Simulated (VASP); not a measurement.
# Si in VASP: single point with PBE

Aim: the single point of Si with PBE.

Program: VASP 6.6.1. These are calculated values, not measurements. Logs are shortened: lines on timing, memory, paths and dates and some standing lists are left out, and cuts for length are marked.

## Step 1: The cell of the first run

The typed cell holds 8 atoms: a = 4.585 Å, b = 4.947 Å, c = 5.397 Å, α = 89.99°, β = 90.01°, γ = 90.00°.

## Step 2: Single point, PBE

INCAR reads:

```
ALGO = Normal
EDIFF = 1E-7
ENCUT = 520
GGA = PE
ISIF = 2
ISMEAR = 0
LASPH = T
LCHARG = T
LELF = T
LREAL = F
LVHAR = T
LWAVE = F
NBANDS = 26
NELM = 60
PREC = Accurate
SIGMA = 0.2
```

KPOINTS reads:

```
k-points
0
Gamma
  4 4 4
```

POSCAR reads:

```
Si
1.0
    4.5853760124      0.0025732753      0.0001078615
   -0.0026785591      4.9468191467      0.0013826313
   -0.0006176731     -0.0006417375      5.3971387846
Si
8
Direct
   -0.0000183199     -0.0000694257      0.2737265931
   -0.0000217987      0.0000357827      0.7738385336
    0.5000068456      0.4999656234      0.0237515247
    0.4999887817      0.4999779394      0.5237051321
    0.4999860173      0.0000457762      0.1012350209
    0.4999964490      0.0000253427      0.6013465599
    0.0000348262      0.5000535556     -0.1488105313
    0.0000271988      0.4999654058      0.3512071669
```

Potentials or basis: VASP PAW PBE potentials, release 64 (Si).

Started as:

```console
cat potpaw_PBE.64/Si/POTCAR > POTCAR
mpirun -np 1 vasp_std > vasp.out
```

OUTCAR:

```text
EDIFF = 1E-7
   ENCUT = 520
   GGA = PE
   ISIF = 2
   ISMEAR = 0
   LASPH = T
   LREAL = F
   NELM = 60
   PREC = Accurate

 ion  position               nearest neighbor table
   1  1.000  1.000  0.274-   5 2.47   5 2.47   8 2.51   8 2.51   2 2.70   2 2.70   6 2.90   6 2.90

   2  1.000  0.000  0.774-   6 2.47   6 2.47   7 2.51   7 2.51   1 2.70   1 2.70   5 2.89   5 2.89

   3  0.500  0.500  0.024-   7 2.47   7 2.47   5 2.51   5 2.51   4 2.70   4 2.70   8 2.89   8 2.89

   4  0.500  0.500  0.524-   8 2.47   8 2.47   6 2.51   6 2.51   3 2.70   3 2.70   7 2.89   7 2.89

   5  0.500  0.000  0.101-   1 2.47   1 2.47   3 2.51   3 2.51   6 2.70   6 2.70   2 2.89   2 2.89

   6  0.500  0.000  0.601-   2 2.47   2 2.47   4 2.51   4 2.51   5 2.70   5 2.70   1 2.90   1 2.90

   7  0.000  0.500  0.851-   3 2.47   3 2.47   2 2.51   2 2.51   8 2.70   8 2.70   4 2.89   4 2.89

   8  0.000  0.500  0.351-   4 2.47   4 2.47   1 2.51   1 2.51   7 2.70   7 2.70   3 2.89   3 2.89

  LATTYP: Found a triclinic cell.
 ALAT       =     8.6389111886
 B/A-ratio  =     0.5726207802
 C/A-ratio  =     0.5307817890
 COS(alpha) =     0.0000197273
 COS(beta)  =     0.5307362406
 COS(gamma) =     0.5727316217

  Lattice vectors:

 A1 = (  -4.5820797802,  -4.9487506845,  -5.3986292774)
 A2 = (   0.0026785591,  -4.9468191467,  -0.0013826313)
 A3 = (  -4.5853760124,  -0.0025732753,  -0.0001078615)

Analysis of symmetry for initial positions (statically):
=====================================================================
 Subroutine PRICEL returns:
 Original cell was already a primitive cell.

 Routine SETGRP: Setting up the symmetry group for a
 triclinic supercell.

 Subroutine GETGRP returns: Found  1 space group operations
 (whereof  1 operations were pure point group operations)
 out of a pool of  2 trial point group operations.

The static configuration has the point symmetry C_1 .

Analysis of symmetry for dynamics (positions and initial velocities):
=====================================================================
 Subroutine PRICEL returns:
 Original cell was already a primitive cell.

 Routine SETGRP: Setting up the symmetry group for a
 triclinic supercell.

 Subroutine GETGRP returns: Found  1 space group operations
 (whereof  1 operations were pure point group operations)
 out of a pool of  2 trial point group operations.

The dynamic configuration has the point symmetry C_1 .

 Subroutine INISYM returns: Found  1 space group operations
 (whereof  1 operations are pure point group operations),
 and found     1 'primitive' translations

----------------------------------------------------------------------------------------

                                     Primitive cell

  volume of cell :     122.4235

  direct lattice vectors                    reciprocal lattice vectors
     4.585376012  0.002573275  0.000107861     0.218084556  0.000118079  0.000024973
    -0.002678559  4.946819147  0.001382631    -0.000113446  0.202150035  0.000024023
    -0.000617673 -0.000641738  5.397138785    -0.000004329 -0.000051789  0.185283352

  length of vectors
     4.585376736  4.946820065  5.397138858     0.218084590  0.202150068  0.185283359

  position of ions in fractional coordinates (direct lattice)
     0.999981680  0.999930574  0.273726593
     0.999978201  0.000035783  0.773838534
     0.500006846  0.499965623  0.023751525
     0.499988782  0.499977939  0.523705132
     0.499986017  0.000045776  0.101235021
     0.499996449  0.000025343  0.601346560
     0.000034826  0.500053556  0.851189469
     0.000027199  0.499965406  0.351207167

  ion indices of the primitive-cell ions
   primitive index   ion index
                 1           1
                 2           2
                 3           3
                 4           4
                 5           5
                 6           6
                 7           7
                 8           8

----------------------------------------------------------------------------------------

 KPOINTS: k-points

Automatic generation of k-mesh.
 Grid dimensions read from file:
 generate k-points for:    4    4    4

 Generating k-lattice:

  Cartesian coordinates                     Fractional coordinates (reciprocal lattice)
     0.054521139  0.000029520  0.000006243     0.250000000 -0.000000000  0.000000000
    -0.000028361  0.050537509  0.000006006    -0.000000000  0.250000000  0.000000000
    -0.000001082 -0.000012947  0.046320838     0.000000000  0.000000000  0.250000000

  Length of vectors
     0.054521147  0.050537517  0.046320840

  Shift w.r.t. Gamma in fractional coordinates (k-lattice)
     0.000000000  0.000000000  0.000000000

 Subroutine IBZKPT returns following result:
 ===========================================

 Found     36 irreducible k-points:

 Following reciprocal coordinates:
            Coordinates               Weight
  0.000000  0.000000  0.000000      1.000000
  0.250000 -0.000000 -0.000000      2.000000
  0.500000 -0.000000 -0.000000      1.000000
  0.000000  0.250000  0.000000      2.000000
  0.250000  0.250000  0.000000      2.000000
  0.500000  0.250000  0.000000      2.000000
[... 16 lines left out ...]
 -0.000000 -0.250000  0.250000      2.000000
  0.250000 -0.250000  0.250000      2.000000
 [... further k-points ...]
   k-points           NKPTS =     36   k-points in BZ     NKDIM =     36   number of bands    NBANDS=     26
   number of dos      NEDOS =    301   number of ions     NIONS =      8
   total plane-waves  NPLWV =  57600
   dimension x,y,z NGX =    36 NGY =   40 NGZ =   40
   dimension x,y,z NGXF=    72 NGYF=   80 NGZF=   80
   ions per type =               8
   NGX,Y,Z   is equivalent  to a cutoff of  13.05, 13.44, 12.32 a.u.
   NGXF,Y,Z  is equivalent  to a cutoff of  26.10, 26.89, 24.64 a.u.
 SYSTEM =  unknown system
   PREC   = accura    normal or accurate (medium, high low for compatibility)
   ISTART =      0    job   : 0-new  1-cont  2-samecut
   ICHARG =      2    charge: 1-file 2-atom 10-const
   ISPIN  =      1    spin polarized calculation?
   LNONCOLLINEAR =      F non collinear calculations
   LSORBIT =      F    spin-orbit coupling
   LASPH  =      T    aspherical Exc in radial PAW
   ENCUT  =  520.0 eV  38.22 Ry    6.18 a.u.   8.53  9.20 10.04*2*pi/ulx,y,z
   NELM   =     60;   NELMIN=  2; NELMDL= -5     # of ELM steps
   EDIFF  = 0.1E-06   stopping-criterion for ELM
   LREAL  =      F    real-space projection
   EDIFFG = 0.1E-05   stopping-criterion for IOM
   NSW    =      0    number of steps for IOM
   IBRION =     -1    ionic relax: 0-MD 1-quasi-New 2-CG
   NFREE  =      0    steps in history (QN), initial steepest desc. (CG)
   ISIF   =      2    stress and relaxation
   ISYM   =      2    0-nonsym 1-usesym 2-fastsym
   POTIM  = 0.5000    time-step for ionic-motion
   TEBEG  =    0.0;   TEEND  =   0.0 temperature during run
   PSTRESS=    0.0 pullay stress
   NELECT =      32.0000    total number of electrons
   NUPDOWN=      -1.0000    fix difference up-down
   EMIN   =  10.00;   EMAX   =-10.00  energy-range for DOS
   EFERMI =   0.00;   METHOD = LEGACY
   ISMEAR =     0;   SIGMA  =   0.20  broadening in eV -4-tet -1-fermi 0-gaus
   EFERMI_NEDOS =   21; number of points for ismear=-14 and -15
   IALGO  =     38    algorithm
   IMIX   =      4    mixing-type and parameters
     AMIX     =   0.40;   BMIX     =  1.00
     AMIX_MAG =   1.60;   BMIX_MAG =  1.00
  volume/ion in A,a.u.               =      15.30       103.27
  Fermi-wavevector in a.u.,A,eV,Ry     =   1.046735  1.978042 14.907269  1.095653
  Thomas-Fermi vector in A             =   2.181585
   LORBIT       =      0    0 simple, 1 ext, 2 COOP (PROOUT), +10 PAW based schemes
   GGA     = PE    functional components
   LHFCALC =     F    Hartree Fock is set to
   AEXX    =    0.0000 exact exchange contribution
   IVDW    =     0    specifies the selected vdW correction
   LEPSILON=     F    determine dielectric tensor
   LRPA    =     F    only Hartree local field effects (RPA)
 non-spin polarized calculation
 Gauss-broadening in eV      SIGMA  =   0.20
  energy-cutoff  :      520.00
  volume of cell :      122.42
 maximum number of plane-waves:      3324
 NGX is ok and might be reduce to    36

 number of electron      32.0000002 magnetization

 Free energy of the ion-electron system (eV)
  ---------------------------------------------------
  ext. energy  EPLUGINS =         0.00000000
  ---------------------------------------------------
  free energy    TOTEN  =       -41.11063325 eV

  energy without entropy =      -41.06087297  energy(sigma->0) =      -41.08575311

 E-fermi :   9.2770     XC(G=0): -10.8912

 val. band max:        9.2536027997   @ k =   0.5000   0.2500   0.2500
 cond. band min:       9.2863880819   @ k =   0.5000   0.0000   0.2500
 fundamental gap:      0.0327852823
 Fermi energy:         9.2769649802

 k-point     1 :       0.0000    0.0000    0.0000
  band No.  band energies     occupation
      1      -4.6114      2.00000
      2       0.2232      2.00000
      3       0.2239      2.00000
      4       0.2704      2.00000
      5       1.7089      2.00000
      6       2.2570      2.00000
[... 18 lines left out ...]
     25      13.1390      0.00000
     26      13.8468      0.00000

 k-point     2 :       0.2500   -0.0000   -0.0000
  band No.  band energies     occupation
      1      -4.1824      2.00000
      2      -0.7982      2.00000
      3       0.6168      2.00000
      4       0.6178      2.00000
      5       0.6958      2.00000
      6       2.6546      2.00000
[... 18 lines left out ...]
     25      14.4278      0.00000
     26      15.1491      0.00000

 k-point     3 :       0.5000   -0.0000   -0.0000
  band No.  band energies     occupation
      1      -2.9028      2.00000
      2      -2.9025      2.00000
      3       1.4401      2.00000
      4       1.4418      2.00000
      5       1.9608      2.00000
      6       1.9612      2.00000
[... 18 lines left out ...]
     25      15.4173      0.00000
     26      15.4193      0.00000

 k-point     4 :       0.0000    0.2500    0.0000
  band No.  band energies     occupation
      1      -4.2480      2.00000
      2      -1.4242      2.00000
      3       0.5627      2.00000
      4       0.5640      2.00000
      5       2.0717      2.00000
      6       2.9248      2.00000
[... 18 lines left out ...]
     25      14.1549      0.00000
     26      14.8026      0.00000

 k-point     5 :       0.2500    0.2500    0.0000
  band No.  band energies     occupation
      1      -3.8197      2.00000
      2      -1.0005      2.00000
      3      -0.4410      2.00000
      4       0.9575      2.00000
      5       0.9583      2.00000
      6       2.3305      2.00000
[... 18 lines left out ...]
     25      14.3101      0.00000
     26      14.4462      0.00000

 k-point     6 :       0.5000    0.2500    0.0000
  band No.  band energies     occupation
      1      -2.5421      2.00000
      2      -2.5418      2.00000
      3       0.2612      2.00000
      4       0.2616      2.00000
      5       1.7921      2.00000
      6       1.7938      2.00000
[... 427 lines left out ...]
 k-point    21 :       0.5000    0.5000    0.2500
  band No.  band energies     occupation
      1      -1.1682      2.00000
      2      -1.1675      2.00000
      3      -1.1669      2.00000
      4      -1.1663      2.00000
      5       1.2081      2.00000
      6       1.2085      2.00000
[... 18 lines left out ...]
     25      13.6624      0.00000
     26      13.6643      0.00000

 k-point    22 :      -0.2500    0.5000    0.2500
  band No.  band energies     occupation
      1      -2.4364      2.00000
      2      -2.4357      2.00000
      3      -0.0275      2.00000
      4      -0.0261      2.00000
      5       0.9170      2.00000
      6       0.9178      2.00000
[... 18 lines left out ...]
     25      14.4050      0.00000
     26      14.4062      0.00000

 k-point    23 :      -0.0000   -0.2500    0.2500
  band No.  band energies     occupation
      1      -3.9397      2.00000
      2      -1.5022      2.00000
      3      -1.1205      2.00000
      4       1.2395      2.00000
      5       2.3639      2.00000
      6       3.1874      2.00000
[... 18 lines left out ...]
     25      12.8889      0.00000
     26      13.6175      0.00000

 k-point    24 :       0.2500   -0.2500    0.2500
  band No.  band energies     occupation
      1      -3.5121      2.00000
      2      -1.0839      2.00000
      3      -0.6980      2.00000
      4      -0.1412      2.00000
      5       1.6444      2.00000
      6       2.1493      2.00000
[... 18 lines left out ...]
     25      13.6149      0.00000
     26      14.6452      0.00000

 [... further k-points ...]

------------------------ aborting loop because EDIFF is reached ----------------------------------------

  FORCE on cell =-STRESS in cart. coord.  units (eV):
  Direction    XX          YY          ZZ          XY          YZ          ZX
  --------------------------------------------------------------------------------------
  -------------------------------------------------------------------------------------
  Total        0.0313544     -0.0071659     -0.1374828     -0.0013044     -0.0034409      0.0082399
  in kB        0.4103406     -0.0937812     -1.7992616     -0.0170704     -0.0450317      0.1078365
  external PRESSURE =      -0.4942341 kB  Pullay stress =       0.0000000 kB

 VOLUME and BASIS-vectors are now :
 -----------------------------------------------------------------------------
  energy-cutoff  :      520.00
  volume of cell :      122.42
      direct lattice vectors                 reciprocal lattice vectors
     4.585376012  0.002573275  0.000107861     0.218084556  0.000118079  0.000024973
    -0.002678559  4.946819147  0.001382631    -0.000113446  0.202150035  0.000024023
    -0.000617673 -0.000641738  5.397138785    -0.000004329 -0.000051789  0.185283352

 POSITION                                       TOTAL-FORCE (eV/Angst)
 -----------------------------------------------------------------------------------
      4.58244      4.94887      1.47883         0.000737      0.000869     -0.003632
      4.58480      0.00225      4.17662         0.001101     -0.000416     -0.005335
      2.29137      2.47451      0.12894         0.000983      0.001705     -0.004445
      2.29097      2.47425      2.82725         0.001437      0.001023     -0.003605
      2.29256      0.00145      0.54643        -0.000447     -0.001802      0.004502
      2.29230      0.00103      3.24560        -0.000886     -0.001050      0.002913
     -0.00171      2.47313      4.59468        -0.001382     -0.000416      0.004993
     -0.00143      2.47301      1.89621        -0.001543      0.000088      0.004608
 -----------------------------------------------------------------------------------
    total drift:                               -0.000000      0.000000      0.000000

  FREE ENERGIE OF THE ION-ELECTRON SYSTEM (eV)
  ---------------------------------------------------
  free  energy   TOTEN  =       -41.1106332531 eV

  energy  without entropy=      -41.0608729702  energy(sigma->0) =      -41.08575311
```

Wall time 77 s (1 thread of Intel Xeon Platinum 8259CL at 2.50GHz (Skylake/Cascade Lake), shared host); peak memory 0.25 GiB.

Results:

| Item | Value |
| --- | --- |
| Free energy | -41.1106 eV |
| Pressure | 0.0 GPa |
| Largest force | 0.005 eV/Å |
| Band gap on the k mesh | zero (bands 16 and 17 overlap by 2.79 eV) |

Forces in eV/Å, atoms in the order of the input:
```
Si   0.001  0.001 -0.004
Si   0.001  0.000 -0.005
Si   0.001  0.002 -0.004
Si   0.001  0.001 -0.004
Si   0.000 -0.002  0.005
Si  -0.001 -0.001  0.003
Si  -0.001  0.000  0.005
Si  -0.002  0.000  0.005
```

Stress tensor (GPa, compression positive):
```
 0.04  0.00  0.01
 0.00 -0.01  0.00
 0.01  0.00 -0.18
```

The gap in the log of VASP goes by the Fermi energy; the results here count the filled bands.